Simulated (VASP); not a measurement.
# Al3Pd2 (P-3m1) in VASP: a series of runs

Al3Pd2 is run at these levels: LDA; tasks: single point.

Everything below comes from runs of VASP 6.6.1. Logs are shortened: lines on timing, memory, paths and dates and some standing lists are left out, and cuts for length are marked.

### 1 The cell of the first run

It takes space group P-3m1 (No. 164, trigonal). Conventional cell: a = 4.212 Å, b = 4.212 Å, c = 5.172 Å, α = 90.00°, β = 90.00°, γ = 120.00°. Al (site symmetry -3m) has 6 Pd at 2.56 Å and 6 Al at 3.05 Å within 3.4 Å. Al (site symmetry 3m) has 5 Pd at 2.52 to 2.65 Å and 6 Al at 2.86 to 3.05 Å within 3.3 Å. Within 3.3 Å of Pd (site symmetry 3m) lie 8 Al at 2.52 to 2.65 Å and 3 Pd at 2.92 Å.

### 2 Single point, LDA

Input file INCAR:

```
SYSTEM = Al3Pd2
PREC = Accurate ; ENCUT = 500
EDIFF = 1E-6 ; ISMEAR = -1
SIGMA = 0.15 ; LREAL = .False.
LASPH = .True. ; NELM = 120
ALGO = Normal ; ISIF = 2
LWAVE = .False. ; LCHARG = .False.
GGA = CA ; NBANDS = 22
GGA_COMPAT = .False.
```

Input file KPOINTS:

```
regular mesh
0
Gamma
  6 6 5
  0 0 0
```

Input file POSCAR:

```
Al3Pd2
1.0
    4.2121535400      0.0000000000      0.0000000000
   -2.1060767700      3.6478319700      0.0000000000
    0.0000000000      0.0000000000      5.1723844500
Al Pd
3 2
Direct
    0.0000000000      0.0000000000      0.0000000000
    0.3333333300      0.6666666700      0.6449289200
    0.6666666700      0.3333333300      0.3550710800
    0.3333333300      0.6666666700      0.1568725000
    0.6666666700      0.3333333300      0.8431275000
```

Potentials or basis: VASP PAW LDA potentials, release 64 (Al, Pd).

Started as:

```console
> cat potpaw_LDA.64/Al/POTCAR potpaw_LDA.64/Pd/POTCAR > POTCAR
> mpirun -np 1 vasp_std > vasp.out
```

OUTCAR:

```text
SYSTEM = Al3Pd2
   PREC = Accurate
   ENCUT = 500
   EDIFF = 1E-6
   ISMEAR = -1
   LREAL = .False.
   LASPH = .True.
   NELM = 120
   ISIF = 2
   GGA = CA

 ion  position               nearest neighbor table
   1  0.000  0.000  0.000-   4 2.56   5 2.56   4 2.56   5 2.56   5 2.56   4 2.56   2 3.05   3 3.05
                             2 3.05   3 3.05   2 3.05   3 3.05
   2  0.333  0.667  0.645-   4 2.52   5 2.64   5 2.64   5 2.64   4 2.65   3 2.86   3 2.86   3 2.86
                             1 3.05   1 3.05   1 3.05
   3  0.667  0.333  0.355-   5 2.52   4 2.64   4 2.64   4 2.64   5 2.65   2 2.86   2 2.86   2 2.86
                             1 3.05   1 3.05   1 3.05
   4  0.333  0.667  0.157-   2 2.52   1 2.56   1 2.56   1 2.56   3 2.64   3 2.64   3 2.64   2 2.65
                             5 2.92   5 2.92   5 2.92
   5  0.667  0.333  0.843-   3 2.52   1 2.56   1 2.56   1 2.56   2 2.64   2 2.64   2 2.64   3 2.65
                             4 2.92   4 2.92   4 2.92

  LATTYP: Found a hexagonal cell.
 ALAT       =     4.2121535400
 C/A-ratio  =     1.2279667398

  Lattice vectors:

 A1 = (   4.2121535400,   0.0000000000,   0.0000000000)
 A2 = (  -2.1060767700,   3.6478319700,   0.0000000000)
 A3 = (   0.0000000000,   0.0000000000,   5.1723844500)

Analysis of symmetry for initial positions (statically):
=====================================================================
 Subroutine PRICEL returns:
 Original cell was already a primitive cell.

 Routine SETGRP: Setting up the symmetry group for a
 hexagonal supercell.

 Subroutine GETGRP returns: Found 12 space group operations
 (whereof 12 operations were pure point group operations)
 out of a pool of 24 trial point group operations.

The static configuration has the point symmetry D_3d.

Analysis of symmetry for dynamics (positions and initial velocities):
=====================================================================
 Subroutine PRICEL returns:
 Original cell was already a primitive cell.

 Routine SETGRP: Setting up the symmetry group for a
 hexagonal supercell.

 Subroutine GETGRP returns: Found 12 space group operations
 (whereof 12 operations were pure point group operations)
 out of a pool of 24 trial point group operations.

The dynamic configuration has the point symmetry D_3d.

 Subroutine INISYM returns: Found 12 space group operations
 (whereof 12 operations are pure point group operations),
 and found     1 'primitive' translations

----------------------------------------------------------------------------------------

                                     Primitive cell

  volume of cell :      79.4749

  direct lattice vectors                    reciprocal lattice vectors
     4.212153540  0.000000000  0.000000000     0.237408250  0.137067717  0.000000000
    -2.106076770  3.647831970  0.000000000     0.000000000  0.274135434  0.000000000
     0.000000000  0.000000000  5.172384450     0.000000000  0.000000000  0.193334430

  length of vectors
     4.212153540  4.212153540  5.172384450     0.274135434  0.274135434  0.193334430

  position of ions in fractional coordinates (direct lattice)
     0.000000000  0.000000000  0.000000000
     0.333333330  0.666666670  0.644928920
     0.666666670  0.333333330  0.355071080
     0.333333330  0.666666670  0.156872500
     0.666666670  0.333333330  0.843127500

  ion indices of the primitive-cell ions
   primitive index   ion index
                 1           1
                 2           2
                 3           3
                 4           4
                 5           5

----------------------------------------------------------------------------------------

 KPOINTS: regular mesh

Automatic generation of k-mesh.
 Grid dimensions read from file:
 generate k-points for:    6    6    5

 Generating k-lattice:

  Cartesian coordinates                     Fractional coordinates (reciprocal lattice)
     0.039568042  0.022844619  0.000000000     0.166666667  0.000000000  0.000000000
     0.000000000  0.045689239  0.000000000     0.000000000  0.166666667  0.000000000
     0.000000000  0.000000000  0.038666886     0.000000000  0.000000000  0.200000000

  Length of vectors
     0.045689239  0.045689239  0.038666886

  Shift w.r.t. Gamma in fractional coordinates (k-lattice)
     0.000000000  0.000000000  0.000000000

 Subroutine IBZKPT returns following result:
 ===========================================

 Found     27 irreducible k-points:

 Following reciprocal coordinates:
            Coordinates               Weight
  0.000000  0.000000  0.000000      1.000000
  0.166667  0.000000  0.000000      6.000000
  0.333333 -0.000000  0.000000      6.000000
  0.500000  0.000000  0.000000      3.000000
  0.166667  0.166667  0.000000      6.000000
  0.333333  0.166667  0.000000     12.000000
[... 16 lines left out ...]
  0.500000  0.000000  0.400000      6.000000
  0.166667  0.166667  0.400000     12.000000
 [... further k-points ...]
   k-points           NKPTS =     27   k-points in BZ     NKDIM =     27   number of bands    NBANDS=     22
   number of dos      NEDOS =    301   number of ions     NIONS =      5
   total plane-waves  NPLWV =  40960
   dimension x,y,z NGX =    32 NGY =   32 NGZ =   40
   dimension x,y,z NGXF=    64 NGYF=   64 NGZF=   80
   ions per type =               3   2
   NGX,Y,Z   is equivalent  to a cutoff of  12.63, 12.63, 12.86 a.u.
   NGXF,Y,Z  is equivalent  to a cutoff of  25.26, 25.26, 25.71 a.u.
 SYSTEM =  Al3Pd2
   PREC   = accura    normal or accurate (medium, high low for compatibility)
   ISTART =      0    job   : 0-new  1-cont  2-samecut
   ICHARG =      2    charge: 1-file 2-atom 10-const
   ISPIN  =      1    spin polarized calculation?
   LNONCOLLINEAR =      F non collinear calculations
   LSORBIT =      F    spin-orbit coupling
   LASPH  =      T    aspherical Exc in radial PAW
   ENCUT  =  500.0 eV  36.75 Ry    6.06 a.u.   7.68  7.68  9.43*2*pi/ulx,y,z
   NELM   =    120;   NELMIN=  2; NELMDL= -5     # of ELM steps
   EDIFF  = 0.1E-05   stopping-criterion for ELM
   LREAL  =      F    real-space projection
   EDIFFG = 0.1E-04   stopping-criterion for IOM
   NSW    =      0    number of steps for IOM
   IBRION =     -1    ionic relax: 0-MD 1-quasi-New 2-CG
   NFREE  =      0    steps in history (QN), initial steepest desc. (CG)
   ISIF   =      2    stress and relaxation
   ISYM   =      2    0-nonsym 1-usesym 2-fastsym
   POTIM  = 0.5000    time-step for ionic-motion
   TEBEG  =    0.0;   TEEND  =   0.0 temperature during run
   PSTRESS=    0.0 pullay stress
   NELECT =      29.0000    total number of electrons
   NUPDOWN=      -1.0000    fix difference up-down
   EMIN   =  10.00;   EMAX   =-10.00  energy-range for DOS
   EFERMI =   0.00;   METHOD = LEGACY
   ISMEAR =    -1;   SIGMA  =   0.15  broadening in eV -4-tet -1-fermi 0-gaus
   EFERMI_NEDOS =   21; number of points for ismear=-14 and -15
   IALGO  =     38    algorithm
   IMIX   =      4    mixing-type and parameters
     AMIX     =   0.40;   BMIX     =  1.00
     AMIX_MAG =   1.60;   BMIX_MAG =  1.00
  volume/ion in A,a.u.               =      15.89       107.26
  Fermi-wavevector in a.u.,A,eV,Ry     =   1.169852  2.210700 18.620301  1.368554
  Thomas-Fermi vector in A             =   2.306319
   LORBIT       =      0    0 simple, 1 ext, 2 COOP (PROOUT), +10 PAW based schemes
   GGA     = CA    functional components
   LHFCALC =     F    Hartree Fock is set to
   AEXX    =    0.0000 exact exchange contribution
   IVDW    =     0    specifies the selected vdW correction
   LEPSILON=     F    determine dielectric tensor
   LRPA    =     F    only Hartree local field effects (RPA)
 non-spin polarized calculation
  energy-cutoff  :      500.00
  volume of cell :       79.47
 maximum number of plane-waves:      2035
 NGX is ok and might be reduce to    32

 number of electron      29.0000000 magnetization

 Free energy of the ion-electron system (eV)
  ---------------------------------------------------
  ext. energy  EPLUGINS =         0.00000000
  ---------------------------------------------------
  free energy    TOTEN  =       -29.65832107 eV

  energy without entropy =      -29.55953418  energy(sigma->0) =      -29.60892762

 E-fermi :   8.6485     XC(G=0): -11.3581

 val. band max:        8.5985097759   @ k =   0.1667   0.1667   0.4000
 cond. band min:       8.6879082318   @ k =   0.1667   0.1667   0.2000
 fundamental gap:      0.0893984559
 Fermi energy:         8.6485484393

 k-point     1 :       0.0000    0.0000    0.0000
  band No.  band energies     occupation
      1      -1.4374      2.00000
      2       2.1559      2.00000
      3       3.0999      2.00000
      4       3.1967      2.00000
      5       3.1967      2.00000
      6       3.7917      2.00000
[... 14 lines left out ...]
     21      14.3122      0.00000
     22      14.3924      0.00000

 k-point     2 :       0.1667    0.0000    0.0000
  band No.  band energies     occupation
      1      -1.1101      2.00000
      2       2.2665      2.00000
      3       2.6416      2.00000
      4       3.3802      2.00000
      5       3.6814      2.00000
      6       3.7669      2.00000
[... 14 lines left out ...]
     21      13.8797      0.00000
     22      14.2490      0.00000

 k-point     3 :       0.3333   -0.0000    0.0000
  band No.  band energies     occupation
      1      -0.1794      2.00000
      2       2.1470      2.00000
      3       2.4040      2.00000
      4       3.6027      2.00000
      5       3.7922      2.00000
      6       4.0033      2.00000
[... 14 lines left out ...]
     21      14.0943      0.00000
     22      14.4186      0.00000
[... 476 lines left out ...]
 k-point    23 :       0.5000    0.0000    0.4000
  band No.  band energies     occupation
      1       1.5181      2.00000
      2       1.9248      2.00000
      3       2.5384      2.00000
      4       2.8358      2.00000
      5       3.5944      2.00000
      6       3.9913      2.00000
[... 14 lines left out ...]
     21      16.1951      0.00000
     22      16.4375      0.00000

 k-point    24 :       0.1667    0.1667    0.4000
  band No.  band energies     occupation
      1       0.3196      2.00000
      2       1.4202      2.00000
      3       2.6556      2.00000
      4       3.2777      2.00000
      5       3.5636      2.00000
      6       3.8058      2.00000
[... 14 lines left out ...]
     21      14.2835      0.00000
     22      15.3516      0.00000

 [... further k-points ...]
[... 5 lines left out ...]
  --------------------------------------------------------------------------------------
  -------------------------------------------------------------------------------------
  Total       -1.9076641     -1.9076641     -2.3133228     -0.0000000     -0.0000000      0.0000000
  in kB      -38.4576439    -38.4576439    -46.6355392     -0.0000000     -0.0000000      0.0000000
  external PRESSURE =     -41.1836090 kB  Pullay stress =       0.0000000 kB

 VOLUME and BASIS-vectors are now :
 -----------------------------------------------------------------------------
  energy-cutoff  :      500.00
  volume of cell :       79.47
      direct lattice vectors                 reciprocal lattice vectors
     4.212153540  0.000000000  0.000000000     0.237408250  0.137067717  0.000000000
    -2.106076770  3.647831970  0.000000000     0.000000000  0.274135434  0.000000000
     0.000000000  0.000000000  5.172384450     0.000000000  0.000000000  0.193334430

 POSITION                                       TOTAL-FORCE (eV/Angst)
 -----------------------------------------------------------------------------------
      0.00000      0.00000      0.00000         0.000000      0.000000     -0.000000
     -0.00000      2.43189      3.33582         0.000000      0.000000      0.058936
      2.10608      1.21594      1.83656         0.000000     -0.000000     -0.058936
     -0.00000      2.43189      0.81140         0.000000     -0.000000     -0.042060
      2.10608      1.21594      4.36098        -0.000000      0.000000      0.042060
 -----------------------------------------------------------------------------------
    total drift:                               -0.000000      0.000000      0.000000

  FREE ENERGIE OF THE ION-ELECTRON SYSTEM (eV)
  ---------------------------------------------------
  free  energy   TOTEN  =       -29.6583210681 eV

  energy  without entropy=      -29.5595341789  energy(sigma->0) =      -29.60892762
```

It took 26 s on 1 thread of Intel Xeon 8481C, shared host; peak memory 0.18 GiB.

Results:

* Free energy: -29.6583 eV
* Pressure: -4.1 GPa
* Largest force: 0.059 eV/Å
* Band gap on the k mesh: zero (an odd number of electrons rules out a gap without spin polarisation)

Forces on the atoms (eV/Å):
```
Al   0.000  0.000  0.000
Al   0.000  0.000  0.059
Al   0.000  0.000 -0.059
Pd   0.000  0.000 -0.042
Pd   0.000  0.000  0.042
```

Caveat: the cell stands under tension.

### 3 Single point, LDA

Input file INCAR:

```
ALGO     = Normal         # electronic algorithm
EDIFF    = 1E-6           # SCF threshold, eV
ENCUT    = 500            # plane-wave cutoff, eV
GGA      = CA             # functional
GGA_COMPAT= F            
ISIF     = 2              # what is computed and relaxed
ISMEAR   = -1             # smearing method
LASPH    = T              # aspherical terms in the spheres
LCHARG   = F              # write CHGCAR
LREAL    = F              # projectors in reciprocal space
LWAVE    = F              # write WAVECAR
NBANDS   = 22             # bands
NELM     = 120            # most SCF steps
PREC     = Accurate       # precision mode
SIGMA    = 0.15           # smearing width, eV
```

Input file KPOINTS:

```
k-points
0
Gamma
  5 5 4
```

POSCAR is that of step 2.

Potentials or basis: VASP PAW LDA potentials, release 64 (Al, Pd).

Started as:

```console
> cat potpaw_LDA.64/Al/POTCAR potpaw_LDA.64/Pd/POTCAR > POTCAR
> mpirun -np 1 vasp_std > vasp.out
```

Run time: 24 s. Hardware: 1 thread of Intel Xeon 8481C, shared host; peak memory 0.17 GiB.

It converged, with:

```
Free energy            : -29.6645 eV
Pressure               : -4.1 GPa
Largest force          : 0.079 eV/Å
Band gap on the k mesh : zero (an odd number of electrons rules out a gap without spin polarisation)
```

Forces in eV/Å, atoms in the order of the input:
```
Al   0.000  0.000  0.000
Al   0.000  0.000  0.056
Al   0.000  0.000 -0.056
Pd   0.000  0.000 -0.079
Pd   0.000  0.000  0.079
```

Stress tensor (GPa, compression positive):
```
-3.35  0.00  0.00
 0.00 -3.35  0.00
 0.00  0.00 -5.62
```

Levels at points of the mesh, in eV from the Fermi level:
| k point | band 13 | band 14 | band 15 | band 16 | band 17 | band 18 |
| --- | --- | --- | --- | --- | --- | --- |
| (0.00, 0.00, 0.00) | -2.14 | 1.31 | 1.31 | 3.11 | 3.47 | 3.47 |
| (0.00, 0.00, 0.50) | 2.20 | 2.36 | 2.36 | 3.23 | 3.23 | 3.30 |

Caveat: the cell stands under tension.

[end of part 1 of 2]

The gap in the log of VASP goes by the Fermi energy; the results here count the filled bands.